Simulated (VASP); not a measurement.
# Ta5C (P-6m2) in VASP: a series of runs, part 2 of 2

VASP 6.6.1. The steps go on from the part before.

### 3 Single point, PBE

The input, INCAR:

```
PREC = Accurate
ENCUT = 520
EDIFF = 1E-6
ISMEAR = 0
SIGMA = 0.1
LREAL = False
LASPH = True
NELM = 100
ALGO = Normal
ISIF = 2
LWAVE = False
LCHARG = True
GGA = PE
LELF = True
LVHAR = True
NBANDS = 38
```

The input, KPOINTS:

```
Automatic mesh
0
Gamma
  12 12 4
```

The input, POSCAR:

```
Ta5C
1.0
    2.9507590289      0.0000000000      0.0000000000
   -1.4753795144      2.5554322795      0.0000000000
    0.0000000000      0.0000000000     13.1133592920
Ta C
5 1
Direct
    0.3333333333      0.6666666667      0.6097578183
    0.0000000000      0.0000000000      0.8059914552
    0.3333333333      0.6666666667      0.0000000000
    0.0000000000      0.0000000000      0.1940085448
    0.3333333333      0.6666666667      0.3902421817
    0.0000000000      0.0000000000      0.5000000000
```

Potentials or basis: VASP PAW PBE potentials, release 64 (Ta_pv, C).

Started as:

```bash
$ cat potpaw_PBE.64/Ta_pv/POTCAR potpaw_PBE.64/C/POTCAR > POTCAR
$ mpirun -np 1 vasp_std > vasp.out
```

OUTCAR:

```text
PREC = Accurate
   ENCUT = 520
   EDIFF = 1E-6
   ISMEAR = 0
   LREAL = False
   LASPH = True
   NELM = 100
   ISIF = 2
   GGA = PE

 ion  position               nearest neighbor table
   1  0.333  0.667  0.610-   6 2.23   6 2.23   6 2.23   5 2.88   2 3.09   2 3.09   2 3.09
   2  0.000  0.000  0.806-   3 3.06   3 3.06   3 3.06   1 3.09   1 3.09   1 3.09
   3  0.333  0.667  0.000-   2 3.06   4 3.06   2 3.06   4 3.06   2 3.06   4 3.06
   4  0.000  0.000  0.194-   3 3.06   3 3.06   3 3.06   5 3.09   5 3.09   5 3.09
   5  0.333  0.667  0.390-   6 2.23   6 2.23   6 2.23   1 2.88   4 3.09   4 3.09   4 3.09
   6  0.000  0.000  0.500-   1 2.23   5 2.23   1 2.23   5 2.23   1 2.23   5 2.23

  LATTYP: Found a hexagonal cell.
 ALAT       =     2.9507590289
 C/A-ratio  =     4.4440630914

  Lattice vectors:

 A1 = (   2.9507590289,   0.0000000000,   0.0000000000)
 A2 = (  -1.4753795144,   2.5554322795,   0.0000000000)
 A3 = (   0.0000000000,   0.0000000000,  13.1133592920)

Analysis of symmetry for initial positions (statically):
=====================================================================
 Subroutine PRICEL returns:
 Original cell was already a primitive cell.

 Routine SETGRP: Setting up the symmetry group for a
 hexagonal supercell.

 Subroutine GETGRP returns: Found 12 space group operations
 (whereof 12 operations were pure point group operations)
 out of a pool of 24 trial point group operations.

The static configuration has the point symmetry D_3h.

Analysis of symmetry for dynamics (positions and initial velocities):
=====================================================================
 Subroutine PRICEL returns:
 Original cell was already a primitive cell.

 Routine SETGRP: Setting up the symmetry group for a
 hexagonal supercell.

 Subroutine GETGRP returns: Found 12 space group operations
 (whereof 12 operations were pure point group operations)
 out of a pool of 24 trial point group operations.
[... 131 lines left out ...]
  Fermi-wavevector in a.u.,A,eV,Ry     =   1.378229  2.604476 25.844484  1.899516
  Thomas-Fermi vector in A             =   2.503310
   LORBIT       =      0    0 simple, 1 ext, 2 COOP (PROOUT), +10 PAW based schemes
   GGA     = PE    functional components
   LHFCALC =     F    Hartree Fock is set to
   AEXX    =    0.0000 exact exchange contribution
   IVDW    =     0    specifies the selected vdW correction
   LEPSILON=     F    determine dielectric tensor
   LRPA    =     F    only Hartree local field effects (RPA)
 non-spin polarized calculation
 Gauss-broadening in eV      SIGMA  =   0.10
  energy-cutoff  :      520.00
  volume of cell :       98.88
 maximum number of plane-waves:      2713
 NGX is ok and might be reduce to    24

 number of electron      59.0000006 magnetization

 Free energy of the ion-electron system (eV)
  ---------------------------------------------------
  ext. energy  EPLUGINS =         0.00000000
  ---------------------------------------------------
  free energy    TOTEN  =       -67.64672806 eV

  energy without entropy =      -67.61470664  energy(sigma->0) =      -67.63071735

 E-fermi :   5.7059     XC(G=0): -12.4853

 val. band max:        5.7004940471   @ k =   0.2500   0.1667   0.5000
 cond. band min:       5.7080263122   @ k =   0.0833   0.0833   0.0000
 fundamental gap:      0.0075322651
 Fermi energy:         5.7058594798

 k-point     1 :       0.0000    0.0000    0.0000
  band No.  band energies     occupation
      1     -28.8048      2.00000
      2     -28.6323      2.00000
      3     -28.2661      2.00000
      4     -28.2530      2.00000
      5     -28.0734      2.00000
      6     -28.0734      2.00000
[... 973 lines left out ...]
     37       9.4842      0.00000
     38       9.5163      0.00000

 [... further k-points ...]

------------------------ aborting loop because EDIFF is reached ----------------------------------------

  FORCE on cell =-STRESS in cart. coord.  units (eV):
  Direction    XX          YY          ZZ          XY          YZ          ZX
  --------------------------------------------------------------------------------------
  -------------------------------------------------------------------------------------
  Total        0.0923139      0.0923139      0.1512175      0.0000000      0.0000000      0.0000000
  in kB        1.4957724      1.4957724      2.4501947      0.0000000      0.0000000      0.0000000
  external PRESSURE =       1.8139132 kB  Pullay stress =       0.0000000 kB

 VOLUME and BASIS-vectors are now :
 -----------------------------------------------------------------------------
  energy-cutoff  :      520.00
  volume of cell :       98.88
      direct lattice vectors                 reciprocal lattice vectors
     2.950759029  0.000000000  0.000000000     0.338895854  0.195661612  0.000000000
    -1.475379514  2.555432280  0.000000000     0.000000000  0.391323225  0.000000000
     0.000000000  0.000000000 13.113359292     0.000000000  0.000000000  0.076258110

 POSITION                                       TOTAL-FORCE (eV/Angst)
 -----------------------------------------------------------------------------------
     -0.00000      1.70362      7.99597         0.000000      0.000000      0.031135
      0.00000      0.00000     10.56926        -0.000000      0.000000      0.003557
     -0.00000      1.70362      0.00000        -0.000000     -0.000000     -0.000000
      0.00000      0.00000      2.54410        -0.000000      0.000000     -0.003557
     -0.00000      1.70362      5.11739         0.000000     -0.000000     -0.031135
      0.00000      0.00000      6.55668        -0.000000     -0.000000     -0.000000
 -----------------------------------------------------------------------------------
    total drift:                                0.000000     -0.000000     -0.000000

  FREE ENERGIE OF THE ION-ELECTRON SYSTEM (eV)
  ---------------------------------------------------
  free  energy   TOTEN  =       -67.6467280641 eV

  energy  without entropy=      -67.6147066399  energy(sigma->0) =      -67.63071735
```

OSZICAR:

```text
N       E                     dE             d eps       ncg     rms          rms(c)
DAV:   1     0.582716053057E+03    0.58272E+03   -0.32550E+04  4332   0.160E+03
DAV:   2    -0.436603088029E+02   -0.62638E+03   -0.61157E+03  4742   0.477E+02
DAV:   3    -0.728253827184E+02   -0.29165E+02   -0.28126E+02  5600   0.900E+01
DAV:   4    -0.735302536710E+02   -0.70487E+00   -0.69591E+00  5228   0.126E+01
DAV:   5    -0.735483010842E+02   -0.18047E-01   -0.18024E-01  5290   0.179E+00    0.338E+01
DAV:   6    -0.706412810677E+02    0.29070E+01   -0.52763E+01  5790   0.299E+01    0.165E+01
DAV:   7    -0.748651185482E+02   -0.42238E+01   -0.97773E+01  5774   0.284E+01    0.144E+01
DAV:   8    -0.678682770793E+02    0.69968E+01   -0.43253E+01  5958   0.160E+01    0.578E+00
DAV:   9    -0.678794252028E+02   -0.11148E-01   -0.66837E+00  5580   0.115E+01    0.289E+00
DAV:  10    -0.676516197218E+02    0.22781E+00   -0.14959E+00  5438   0.491E+00    0.122E+00
DAV:  11    -0.676481064925E+02    0.35132E-02   -0.83498E-02  5232   0.159E+00    0.501E-01
DAV:  12    -0.676467893494E+02    0.13171E-02   -0.73677E-03  5490   0.484E-01    0.161E-01
DAV:  13    -0.676467293642E+02    0.59985E-04   -0.14546E-03  5632   0.205E-01    0.589E-02
DAV:  14    -0.676467271575E+02    0.22066E-05   -0.14527E-04  5316   0.964E-02    0.151E-02
DAV:  15    -0.676467291876E+02   -0.20301E-05   -0.11095E-05  5456   0.197E-02    0.747E-03
DAV:  16    -0.676467279561E+02    0.12315E-05   -0.13863E-06  3130   0.777E-03    0.162E-03
DAV:  17    -0.676467280641E+02   -0.10805E-06   -0.47005E-07  3006   0.488E-03
   1 F= -.67646728E+02 E0= -.67630717E+02  d E =-.320214E-01
```

stdout:

```text
POSCAR found type information on POSCAR TaC
 POSCAR found :  2 types and       6 ions
 scaLAPACK will be used
 LDA part: xc-table for (Slater+PW92), standard interpolation
 POSCAR, INCAR and KPOINTS ok, starting setup
 FFT: planning ... GRIDC
 FFT: planning ... GRID_SOFT
 FFT: planning ... GRID
 WAVECAR not read
 entering main loop
```

Run time: 6.3 min. Hardware: 1 thread of Intel Xeon Platinum 8488C (Sapphire Rapids), shared host; peak memory 0.33 GiB.

Results:

```
Free energy            : -67.6467 eV
Pressure               : 0.2 GPa
Largest force          : 0.031 eV/Å
Band gap on the k mesh : zero (an odd number of electrons rules out a gap without spin polarisation)
```

Forces in eV/Å, atoms in the order of the input:
```
Ta   0.000  0.000  0.031
Ta   0.000  0.000  0.004
Ta   0.000  0.000  0.000
Ta   0.000  0.000 -0.004
Ta   0.000  0.000 -0.031
C    0.000  0.000  0.000
```

Caveat: spin-orbit coupling is left out, which moves the levels of the heavy elements.

The gap in the log of VASP goes by the Fermi energy; the results here count the filled bands.